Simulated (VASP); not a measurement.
# FeSi2 (P4/mmm) in VASP: further runs

FeSi2 is run at these levels: r2SCAN; tasks: single point.

Program: VASP 6.6.1. These are calculated values, not measurements. Logs are shortened: lines on timing, memory, paths and dates and some standing lists are left out, and cuts for length are marked.

### 1 The cell of the first run

The structure is tetragonal, space group P4/mmm (No. 123). Conventional cell: a = 2.690 Å, b = 2.690 Å, c = 5.080 Å, α = 90.00°, β = 90.00°, γ = 90.00°. Within 3.1 Å of Fe (site symmetry 4/mmm) lie 8 Si at 2.35 Å and 4 Fe at 2.69 Å. Within 3.1 Å of Si (site symmetry 4mm) lie 6 Si at 2.34 to 2.74 Å and 4 Fe at 2.35 Å.

### 2 Single point, r2SCAN, collinear spin, ferromagnetic start

POSCAR reads:

```
FeSi2
1.0
   -2.6900000000      0.0000000000     -5.0800000000
    0.0000000000     -2.6900000000      0.0000000000
   -2.6900000000      0.0000000000      5.0800000000
Fe Si
2 4
Direct
    0.0000000000      0.0000000000      0.0000000000
    0.5000000000      0.0000000000      0.5000000000
    0.6150000000      0.5000000000      0.8850000000
    0.1150000000      0.5000000000      0.3850000000
    0.8850000000      0.5000000000      0.6150000000
    0.3850000000      0.5000000000      0.1150000000
```

INCAR.step1 reads:

```
  ALGO = Normal
  EDIFF = 1E-4
  ENCUT = 520
  GGA = PE
  ISMEAR = -1
  ISPIN = 2
  LASPH = T
  LCHARG = F
  LMAXMIX = 4
  LREAL = F
  LWAVE = T
  MAGMOM = 4 4 0 0 0 0
  NBANDS = 29
  NELM = 150
  PREC = Accurate
  SIGMA = 0.05
```

INCAR.step2 reads:

```
  ALGO = Normal
  EDIFF = 1E-6
  ENCUT = 520
  ISIF = 2
  ISMEAR = -1
  ISPIN = 2
  ISTART = 1
  LASPH = T
  LCHARG = T
  LELF = T
  LMAXMIX = 4
  LMIXTAU = T
  LORBIT = 11
  LREAL = F
  LVHAR = T
  LWAVE = F
  MAGMOM = 4 4 0 0 0 0
  METAGGA = R2SCAN
  NBANDS = 29
  NELM = 150
  PREC = Accurate
  SIGMA = 0.05
```

KPOINTS reads:

```
k-points
0
Gamma
  4 7 4
```

Potentials or basis: VASP PAW PBE potentials, release 64 (Fe, Si).

Run with:

```
> cat potpaw_PBE.64/Fe/POTCAR potpaw_PBE.64/Si/POTCAR > POTCAR
> cp INCAR.step1 INCAR
> mpirun -np 1 vasp_std > vasp.out
> cp INCAR.step2 INCAR
> mpirun -np 1 vasp_std > vasp.out
```

OUTCAR:

```text
EDIFF = 1E-6
   ENCUT = 520
   ISIF = 2
   ISMEAR = -1
   ISPIN = 2
   ISTART = 1
   LASPH = T
   LORBIT = 11
   LREAL = F
   METAGGA = R2SCAN
   NELM = 150
   PREC = Accurate

 ion  position               nearest neighbor table
   1  0.000  0.000  0.000-   3 2.35   4 2.35   5 2.35   6 2.35   3 2.35   4 2.35   5 2.35   6 2.35
                             2 2.69   2 2.69
   2  0.500  0.000  0.500-   3 2.35   4 2.35   5 2.35   6 2.35   3 2.35   4 2.35   5 2.35   6 2.35
                             1 2.69   1 2.69
   3  0.615  0.500  0.885-   6 2.34   2 2.35   1 2.35   1 2.35   2 2.35   4 2.69   4 2.69   5 2.74

   4  0.115  0.500  0.385-   5 2.34   2 2.35   1 2.35   1 2.35   2 2.35   3 2.69   3 2.69   6 2.74

   5  0.885  0.500  0.615-   4 2.34   2 2.35   1 2.35   1 2.35   2 2.35   6 2.69   6 2.69   3 2.74

   6  0.385  0.500  0.115-   3 2.34   2 2.35   1 2.35   1 2.35   2 2.35   5 2.69   5 2.69   4 2.74

  LATTYP: Found a base centered orthorhombic cell.
 ALAT       =     5.3800000000
 B/A-ratio  =     1.8884758364
 C/A-ratio  =     0.5000000000

  Lattice vectors:

 A1 = (   2.6900000000,   0.0000000000,  -5.0800000000)
 A2 = (   2.6900000000,   0.0000000000,   5.0800000000)
 A3 = (   0.0000000000,  -2.6900000000,   0.0000000000)

Analysis of symmetry for initial positions (statically):
=====================================================================
 Subroutine PRICEL returns following result:

  LATTYP: Found a simple tetragonal cell.
 ALAT       =     2.6900000000
 C/A-ratio  =     1.8884758364
[... 12 lines left out ...]
 Subroutine GETGRP returns: Found  8 space group operations
 (whereof  8 operations were pure point group operations)
 out of a pool of  8 trial point group operations.

The static configuration has the point symmetry D_2h.

Analysis of symmetry for dynamics (positions and initial velocities):
=====================================================================
 Subroutine PRICEL returns following result:

  LATTYP: Found a simple tetragonal cell.
 ALAT       =     2.6900000000
 C/A-ratio  =     1.8884758364
[... 12 lines left out ...]
 Subroutine GETGRP returns: Found  8 space group operations
 (whereof  8 operations were pure point group operations)
 out of a pool of  8 trial point group operations.

The dynamic configuration has the point symmetry D_2h.

Analysis of structural, dynamic, and magnetic symmetry:
=====================================================================
 Subroutine PRICEL returns following result:
[... 153 lines left out ...]
 spin polarized calculation
  energy-cutoff  :      520.00
  volume of cell :       73.52
 maximum number of plane-waves:      1994
 NGX is ok and might be reduce to    48

 number of electron      32.0000010 magnetization       0.3082700

 Free energy of the ion-electron system (eV)
  ---------------------------------------------------
  ext. energy  EPLUGINS =         0.00000000
  ---------------------------------------------------
  free energy    TOTEN  =       -65.13344529 eV

  energy without entropy =      -65.11942297  energy(sigma->0) =      -65.12643413

 E-fermi :  10.0810     XC(G=0): -12.8190

 val. band max:       10.0778652866   @ k =   0.0000   0.4286   0.0000
 cond. band min:      10.0869224347   @ k =   0.5000   0.1429   0.5000
 fundamental gap:      0.0090571481
 Fermi energy:        10.0809577709

 spin component 1

 k-point     1 :       0.0000    0.0000    0.0000
  band No.  band energies     occupation
      1      -4.7012      1.00000
      2       0.3702      1.00000
      3       0.4869      1.00000
      4       0.8882      1.00000
      5       1.6130      1.00000
      6       2.5834      1.00000
[... 733 lines left out ...]
     27      16.6643      0.00000
     28      16.7099      0.00000

 [... further k-points ...]

 spin component 2

 k-point     1 :       0.0000    0.0000    0.0000
  band No.  band energies     occupation
      1      -4.7245      1.00000
      2       0.3846      1.00000
      3       0.4520      1.00000
      4       0.8479      1.00000
      5       1.6229      1.00000
      6       2.5979      1.00000
[... 733 lines left out ...]
     27      16.6861      0.00000
     28      16.7309      0.00000

 [... further k-points ...]

 [bands above 28 left out]

------------------------ aborting loop because EDIFF is reached ----------------------------------------

  FORCE on cell =-STRESS in cart. coord.  units (eV):
  Direction    XX          YY          ZZ          XY          YZ          ZX
  --------------------------------------------------------------------------------------
  -------------------------------------------------------------------------------------
  Total       -0.0990659     -0.0235061      0.7207439      0.0000000      0.0000000      0.0000000
  in kB       -2.1589202     -0.5122620     15.7070023      0.0000000      0.0000000      0.0000000
  external PRESSURE =       4.3452734 kB  Pullay stress =       0.0000000 kB

 VOLUME and BASIS-vectors are now :
 -----------------------------------------------------------------------------
  energy-cutoff  :      520.00
  volume of cell :       73.52
      direct lattice vectors                 reciprocal lattice vectors
    -2.690000000  0.000000000 -5.080000000    -0.185873606  0.000000000 -0.098425197
     0.000000000 -2.690000000  0.000000000     0.000000000 -0.371747212  0.000000000
    -2.690000000  0.000000000  5.080000000    -0.185873606  0.000000000  0.098425197

 POSITION                                       TOTAL-FORCE (eV/Angst)
 -----------------------------------------------------------------------------------
      0.00000      0.00000      0.00000         0.000000     -0.000000     -0.000000
     -2.69000      0.00000      0.00000         0.000000     -0.000000     -0.000000
     -4.03500     -1.34500      1.37160         0.000000     -0.000000      0.130001
     -1.34500     -1.34500      1.37160         0.000000      0.000000      0.130001
     -4.03500     -1.34500     -1.37160         0.000000     -0.000000     -0.130001
     -1.34500     -1.34500     -1.37160         0.000000     -0.000000     -0.130001
 -----------------------------------------------------------------------------------
    total drift:                                0.000000      0.000000     -0.000000

  FREE ENERGIE OF THE ION-ELECTRON SYSTEM (eV)
  ---------------------------------------------------
  free  energy   TOTEN  =       -65.1334452917 eV

  energy  without entropy=      -65.1194229747  energy(sigma->0) =      -65.12643413

 total charge

# of ion       s       p       d       tot
------------------------------------------
    1        0.475   0.736   6.690   7.901
    2        0.475   0.736   6.690   7.901
    3        0.724   0.915   0.000   1.638
    4        0.724   0.915   0.000   1.638
    5        0.724   0.915   0.000   1.638
    6        0.724   0.915   0.000   1.638
--------------------------------------------------
tot          3.844   5.131  13.380  22.355

 magnetization (x)

# of ion       s       p       d       tot
------------------------------------------
    1       -0.001  -0.007   0.189   0.181
    2       -0.001  -0.007   0.189   0.181
    3       -0.001  -0.004   0.000  -0.005
    4       -0.001  -0.004   0.000  -0.005
    5       -0.001  -0.004   0.000  -0.005
    6       -0.001  -0.004   0.000  -0.005
--------------------------------------------------
tot         -0.008  -0.029   0.379   0.341
```

Run time: 2.8 min. Hardware: 1 thread of Intel Xeon 6975P-C (Granite Rapids), shared host; peak memory 0.3 GiB.

Results:

| Property | Result |
| --- | --- |
| Free energy | -65.1334 eV |
| Pressure | 0.4 GPa |
| Largest force | 0.130 eV/Å |
| Net moment | 0.31 μB per cell |
| Site moments | Fe +0.18; Si -0.01 μB |
| Valence electrons inside the program's atomic spheres | Fe 7.90; Si 1.64 |

Forces in eV/Å, atoms in the order of the input:
```
Fe   0.000  0.000  0.000
Fe   0.000  0.000  0.000
Si   0.000  0.000  0.130
Si   0.000  0.000  0.130
Si   0.000  0.000 -0.130
Si   0.000  0.000 -0.130
```

Caveat: the PAW data sets were made with another functional, which shifts forces and pressure a little.

### 3 Single point, r2SCAN, collinear spin, antiferromagnetic start

POSCAR is that of step 2.

INCAR.step1 reads:

```
PREC = Accurate ; ENCUT = 520
ISMEAR = -1 ; SIGMA = 0.05
LREAL = F ; LASPH = T
NELM = 150 ; ISPIN = 2
MAGMOM = 1.6 -1.6 0 0 0 0 ; LMAXMIX = 4
NBANDS = 29 ; GGA = PE
ALGO = Normal ; EDIFF = 1E-4
LWAVE = T ; LCHARG = F
```

INCAR.step2 reads:

```
PREC = Accurate ; ENCUT = 520
EDIFF = 1E-6 ; ISMEAR = -1
SIGMA = 0.05 ; LREAL = F
LASPH = T ; NELM = 150
ALGO = Normal ; ISIF = 2
LWAVE = F ; LCHARG = F
ISPIN = 2 ; MAGMOM = 1.6 -1.6 0 0 0 0
LORBIT = 11 ; LMAXMIX = 4
METAGGA = R2SCAN ; LMIXTAU = T
NBANDS = 29 ; ISTART = 1
```

KPOINTS reads:

```
Automatic mesh
0
Gamma
  4 7 4
```

Potentials or basis: VASP PAW PBE potentials, release 64 (Fe, Si).

Run with:

```
> cat potpaw_PBE.64/Fe/POTCAR potpaw_PBE.64/Si/POTCAR > POTCAR
> cp INCAR.step1 INCAR
> mpirun -np 1 vasp_std > vasp.out
> cp INCAR.step2 INCAR
> mpirun -np 1 vasp_std > vasp.out
```

Wall time 2.8 min (1 thread of Intel Xeon 6975P-C (Granite Rapids), shared host); peak memory 0.29 GiB.

It converged, with:

```
Free energy                                           : -65.1196 eV
Pressure                                              : 0.2 GPa
Largest force                                         : 0.165 eV/Å
Band gap on the k mesh                                : zero (filled and empty bands overlap)
Net moment                                            : 0.00 μB per cell
Valence electrons inside the program's atomic spheres : Fe 7.90; Si 1.64
```

Forces on the atoms (eV/Å):
```
Fe   0.000  0.000  0.000
Fe   0.000  0.000  0.000
Si   0.000  0.000  0.165
Si   0.000  0.000  0.165
Si   0.000  0.000 -0.165
Si   0.000  0.000 -0.165
```

Stress tensor (GPa, compression positive):
```
-0.53  0.00  0.00
 0.00 -0.57  0.00
 0.00  0.00  1.78
```

Levels at points of the mesh, in eV from the Fermi level:
Spin up:
| k point | band 12 | band 13 | band 14 | band 15 | band 16 | band 17 | band 18 | band 19 | band 20 | band 21 |
| --- | --- | --- | --- | --- | --- | --- | --- | --- | --- | --- |
| (0.00, 0.00, 0.00) | -1.79 | -1.78 | -1.78 | -1.37 | -1.06 | 0.59 | 2.46 | 4.62 | 4.62 | 5.05 |
| (0.50, 0.00, 0.00) | -2.19 | -1.90 | -1.90 | -1.59 | -1.59 | 0.75 | 0.75 | 2.77 | 2.77 | 5.03 |
| (0.50, 0.00, 0.50) | -2.49 | -1.84 | -1.83 | -1.35 | -1.06 | 0.11 | 1.51 | 2.46 | 2.65 | 5.81 |
Spin down:
| k point | band 13 | band 14 | band 15 | band 16 | band 17 | band 18 | band 19 | band 20 |
| --- | --- | --- | --- | --- | --- | --- | --- | --- |
| (0.00, 0.00, 0.00) | -1.78 | -1.78 | -1.37 | -1.06 | 0.59 | 2.46 | 4.62 | 4.62 |
| (0.50, 0.00, 0.00) | -1.90 | -1.90 | -1.59 | -1.59 | 0.75 | 0.75 | 2.77 | 2.77 |
| (0.50, 0.00, 0.50) | -1.84 | -1.83 | -1.35 | -1.06 | 0.11 | 1.51 | 2.46 | 2.65 |

Caveat: the moments typed at the start vanished in this run; the PAW data sets were made with another functional, which shifts forces and pressure a little.

The gap in the log of VASP goes by the Fermi energy; the results here count the filled bands.